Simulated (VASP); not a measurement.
# NbAs (F-43m) in VASP: a series of runs, part 2 of 2

VASP 6.6.1. The steps go on from the part before.

**5. Single point, r2SCAN, collinear spin**

POSCAR reads:

```
NbAs
1.0
    0.0000000000      2.9260237293      2.9260237293
    2.9260237293      0.0000000000      2.9260237293
    2.9260237293      2.9260237293      0.0000000000
Nb As
1 1
Direct
    0.0000000000      0.0000000000      0.0000000000
    0.2500000000      0.2500000000      0.2500000000
```

INCAR.step1 reads:

```
SYSTEM = NbAs
PREC = Accurate ; ENCUT = 570
ISMEAR = 0 ; SIGMA = 0.1
LREAL = .False. ; LASPH = .True.
NELM = 200 ; ISPIN = 2
MAGMOM = 1.45 -0.1 ; NUPDOWN = 2.0
LMAXMIX = 4 ; NBANDS = 25
GGA = PE ; ALGO = Normal
EDIFF = 1E-5 ; LWAVE = .True.
LCHARG = .False. ; GGA_COMPAT = .False.
```

INCAR.step2 reads:

```
SYSTEM = NbAs
PREC = Accurate ; ENCUT = 570
EDIFF = 1E-6 ; ISMEAR = 0
SIGMA = 0.1 ; LREAL = .False.
LASPH = .True. ; NELM = 200
ALGO = Normal ; ISIF = 2
LWAVE = .False. ; LCHARG = .False.
ISPIN = 2 ; MAGMOM = 1.45 -0.1
LORBIT = 11 ; NUPDOWN = 2.0
LMAXMIX = 4 ; METAGGA = R2SCAN
LMIXTAU = .True. ; NBANDS = 25
ISTART = 1 ; GGA_COMPAT = .False.
```

KPOINTS reads:

```
regular mesh
0
Gamma
  12 12 12
  0 0 0
```

Potentials or basis: VASP PAW PBE potentials, release 64 (Nb_sv, As_d).

Command:

```bash
$ cat potpaw_PBE.64/Nb_sv/POTCAR potpaw_PBE.64/As_d/POTCAR > POTCAR
$ cp INCAR.step1 INCAR
$ mpirun -np 1 vasp_std > vasp.out
$ cp INCAR.step2 INCAR
$ mpirun -np 1 vasp_std > vasp.out
```

Wall time 5.2 min (1 thread of Intel Xeon Platinum 8488C (Sapphire Rapids), shared host); peak memory 0.32 GiB.

It converged, with:

| Item | Value |
| --- | --- |
| Free energy | -39.2621 eV |
| Pressure | 2.7 GPa |
| Net moment | 2.00 μB per cell |
| Site moments | Nb +1.57; As -0.10 μB |
| Valence electrons inside the program's atomic spheres | Nb 10.69; As 13.81 |

Caveat: the PAW data sets were made with another functional, which shifts forces and pressure a little; the total moment is fixed, so each spin has its own Fermi level and the state may be an excited one.

**6. Single point, r2SCAN, collinear spin**

POSCAR reads:

```
NbAs
1.0
    0.0000000000      2.7162797754      2.7162797754
    2.7162797754      0.0000000000      2.7162797754
    5.4325595508      5.4325595508      0.0000000000
Nb As
2 2
Direct
    1.0000000000      0.0000000000      0.0000000000
    1.0000000000      0.0000000000      0.5000000000
    0.2500000000      0.2500000000      0.1250000000
    0.2500000000      0.2500000000      0.6250000000
```

INCAR.step1 reads:

```
PREC = Accurate ; ENCUT = 520
ISMEAR = 0 ; SIGMA = 0.1
LREAL = False ; LASPH = True
NELM = 150 ; ISPIN = 2
MAGMOM = 1 -1 0 0 ; LMAXMIX = 4
NBANDS = 30 ; GGA = PE
ALGO = Normal ; EDIFF = 1E-4
LWAVE = True ; LCHARG = False
```

INCAR.step2 reads:

```
PREC = Accurate ; ENCUT = 520
EDIFF = 1E-6 ; ISMEAR = 0
SIGMA = 0.1 ; LREAL = False
LASPH = True ; NELM = 150
ALGO = Normal ; ISIF = 2
LWAVE = False ; LCHARG = False
ISPIN = 2 ; MAGMOM = 1 -1 0 0
LORBIT = 11 ; LMAXMIX = 4
METAGGA = R2SCAN ; LMIXTAU = True
NBANDS = 30 ; ISTART = 1
```

KPOINTS reads:

```
Automatic mesh
0
Gamma
  12 12 6
```

Potentials or basis: VASP PAW PBE potentials, release 64 (Nb_sv, As).

Command:

```bash
$ cat potpaw_PBE.64/Nb_sv/POTCAR potpaw_PBE.64/As/POTCAR > POTCAR
$ cp INCAR.step1 INCAR
$ mpirun -np 1 vasp_std > vasp.out
$ cp INCAR.step2 INCAR
$ mpirun -np 1 vasp_std > vasp.out
```

OUTCAR:

```text
PREC = Accurate
   ENCUT = 520
   EDIFF = 1E-6
   ISMEAR = 0
   LREAL = False
   LASPH = True
   NELM = 150
   ISIF = 2
   ISPIN = 2
   LORBIT = 11
   METAGGA = R2SCAN
   ISTART = 1

 ion  position               nearest neighbor table
   1  0.000  0.000  0.000-   4 2.35   3 2.35   3 2.35   3 2.35
   2  0.000  0.000  0.500-   3 2.35   4 2.35   4 2.35   4 2.35
   3  0.250  0.250  0.125-   1 2.35   1 2.35   2 2.35   1 2.35
   4  0.250  0.250  0.625-   2 2.35   2 2.35   1 2.35   2 2.35

  LATTYP: Found a trigonal (rhomboedric) cell.
 ALAT       =     6.6534994484
 COS(alpha) =     0.8333333333

  Lattice vectors:

 A1 = (   5.4325595508,   2.7162797754,  -2.7162797754)
 A2 = (   2.7162797754,   2.7162797754,  -5.4325595508)
 A3 = (   2.7162797754,   5.4325595508,  -2.7162797754)

Analysis of symmetry for initial positions (statically):
=====================================================================
 Subroutine PRICEL returns following result:

  LATTYP: Found a face centered cubic cell.
 ALAT       =     5.4325595508
[... 12 lines left out ...]
 Subroutine GETGRP returns: Found  6 space group operations
 (whereof  6 operations were pure point group operations)
 out of a pool of 12 trial point group operations.

The static configuration has the point symmetry C_3v.

Analysis of symmetry for dynamics (positions and initial velocities):
=====================================================================
 Subroutine PRICEL returns following result:

  LATTYP: Found a face centered cubic cell.
 ALAT       =     5.4325595508
[... 12 lines left out ...]
 Subroutine GETGRP returns: Found  6 space group operations
 (whereof  6 operations were pure point group operations)
 out of a pool of 12 trial point group operations.

The dynamic configuration has the point symmetry C_3v.

Analysis of structural, dynamic, and magnetic symmetry:
=====================================================================
 Subroutine PRICEL returns following result:

[... 187 lines left out ...]

 E-fermi :   7.9865     XC(G=0): -11.5143

 val. band max:        7.9814965439   @ k =   0.0000   0.0000   0.0000
 cond. band min:       7.9925589014   @ k =  -0.3333   0.3333   0.0000
 fundamental gap:      0.0110623575
 Fermi energy:         7.9864737210

 spin component 1

 k-point     1 :       0.0000    0.0000    0.0000
  band No.  band energies     occupation
      1     -49.0876      1.00000
      2     -49.0741      1.00000
      3     -24.7152      1.00000
      4     -24.5558      1.00000
      5     -24.5558      1.00000
      6     -24.5282      1.00000
[... 781 lines left out ...]
     29      17.6719      0.00000
     30      18.4477      0.00000

 [... further k-points ...]

 spin component 2

 k-point     1 :       0.0000    0.0000    0.0000
  band No.  band energies     occupation
      1     -49.0876      1.00000
      2     -49.0741      1.00000
      3     -24.7152      1.00000
      4     -24.5558      1.00000
      5     -24.5558      1.00000
      6     -24.5282      1.00000
[... 781 lines left out ...]
     29      17.6719      0.00000
     30      18.4477      0.00000

 [... further k-points ...]

------------------------ aborting loop because EDIFF is reached ----------------------------------------

  FORCE on cell =-STRESS in cart. coord.  units (eV):
  Direction    XX          YY          ZZ          XY          YZ          ZX
  --------------------------------------------------------------------------------------
  -------------------------------------------------------------------------------------
  Total       14.0136966     14.0136966     14.0136966     -0.0000076      0.0000076      0.0000076
  in kB      280.0785200    280.0785200    280.0785200     -0.0001515      0.0001515      0.0001515
  external PRESSURE =     280.0785200 kB  Pullay stress =       0.0000000 kB

 VOLUME and BASIS-vectors are now :
 -----------------------------------------------------------------------------
  energy-cutoff  :      520.00
  volume of cell :       80.16
      direct lattice vectors                 reciprocal lattice vectors
     0.000000000  2.716279775  2.716279775    -0.184075295  0.184075295  0.184075295
     2.716279775  0.000000000  2.716279775     0.184075295 -0.184075295  0.184075295
     5.432559551  5.432559551  0.000000000     0.092037647  0.092037647 -0.092037647

 POSITION                                       TOTAL-FORCE (eV/Angst)
 -----------------------------------------------------------------------------------
      0.00000      0.00000      0.00000         0.000000      0.000000     -0.000000
      2.71628      2.71628      0.00000         0.000000      0.000000     -0.000000
      1.35814      1.35814      1.35814        -0.000000     -0.000000      0.000000
      4.07442      4.07442      1.35814        -0.000000     -0.000000      0.000000
 -----------------------------------------------------------------------------------
    total drift:                               -0.000017     -0.000017      0.000018

  FREE ENERGIE OF THE ION-ELECTRON SYSTEM (eV)
  ---------------------------------------------------
  free  energy   TOTEN  =       -77.1442132618 eV

  energy  without entropy=      -77.1275034673  energy(sigma->0) =      -77.13585836

 total charge

# of ion       s       p       d       tot
------------------------------------------
    1        2.183   6.011   2.683  10.878
    2        2.183   6.011   2.683  10.878
    3        1.235   1.856   0.103   3.194
    4        1.235   1.856   0.103   3.194
--------------------------------------------------
tot          6.837  15.733   5.572  28.142

 magnetization (x)

# of ion       s       p       d       tot
------------------------------------------
    1        0.000  -0.000  -0.000  -0.000
    2       -0.000   0.000   0.000   0.000
    3        0.000   0.000  -0.000  -0.000
    4       -0.000  -0.000   0.000   0.000
--------------------------------------------------
tot          0.000   0.000   0.000   0.000
```

OUTCAR.step1:

```text
PREC = Accurate
   ENCUT = 520
   ISMEAR = 0
   LREAL = False
   LASPH = True
[... 1879 lines left out ...]
      0.00000      0.00000      0.00000         0.000048      0.000048     -0.000048
      2.71628      2.71628      0.00000         0.000048      0.000048     -0.000048
      1.35814      1.35814      1.35814        -0.000048     -0.000048      0.000048
      4.07442      4.07442      1.35814        -0.000048     -0.000048      0.000048
 -----------------------------------------------------------------------------------
    total drift:                               -0.000062     -0.000062      0.000063

  FREE ENERGIE OF THE ION-ELECTRON SYSTEM (eV)
  ---------------------------------------------------
  free  energy   TOTEN  =       -27.2072344574 eV

  energy  without entropy=      -27.1906877617  energy(sigma->0) =      -27.19896111
```

Run time: 76 min. Hardware: 1 thread of Oxide Virtual Turin-like, shared host; peak memory 0.49 GiB.

What came out:

- Free energy: -77.1442 eV
- Pressure: 28.0 GPa
- Band gap on the k mesh: zero (filled and empty bands overlap)
- Net moment: 0.00 μB per cell
- Valence electrons inside the program's atomic spheres: Nb 10.88; As 3.19

Caveat: the cell stands under pressure; the PAW data sets were made with another functional, which shifts forces and pressure a little.

**7. The runs side by side**

| task | potentials or basis | spin | fixed moment (μB) | cell | k mesh | cutoff (eV) | gap on the mesh (eV) | pressure (GPa) | moment (μB) |
| --- | --- | --- | --- | --- | --- | --- | --- | --- | --- |
| single point | VASP PAW PBE potentials, release 64 (Nb_sv, As) | collinear | - | a = 4.138 Å, angles 60.0°, 2 atoms, atomic positions A | 12 × 12 × 12 | 520 | none | -0.1 | 1.41 |
| relaxation of cell and atoms | VASP PAW PBE potentials, release 64 (Nb_sv, As) | off | - | relaxed from a = 4.138 Å, angles 60.0°, 2 atoms, atomic positions A | 12 × 12 × 12 | 600 | none | 0.0 | - |
| single point | VASP PAW PBE potentials, release 64 (Nb_sv, As_d) | collinear | 2.0 | a = 4.138 Å, angles 60.0°, 2 atoms, atomic positions A | 12 × 12 × 12 | 570 | - | 2.7 | 2.00 |
| single point | VASP PAW PBE potentials, release 64 (Nb_sv, As) | collinear | - | a = 3.841, b = 3.841, c = 7.683 Å, angles 60.0°, 4 atoms, atomic positions B | 12 × 12 × 6 | 520 | none | 28.0 | 0.00 |

Alike in all rows: level r2SCAN; smearing gaussian 0.1 eV.

Caveats: the PAW data sets were made with another functional, which shifts forces and pressure a little; the total moment is fixed, so each spin has its own Fermi level and the state may be an excited one (at least some runs); the cell stands under pressure (at least some runs).

Total energies depend on the potentials used, so only differences within one code and one set of settings carry meaning.

The gap in the log of VASP goes by the Fermi energy; the results here count the filled bands.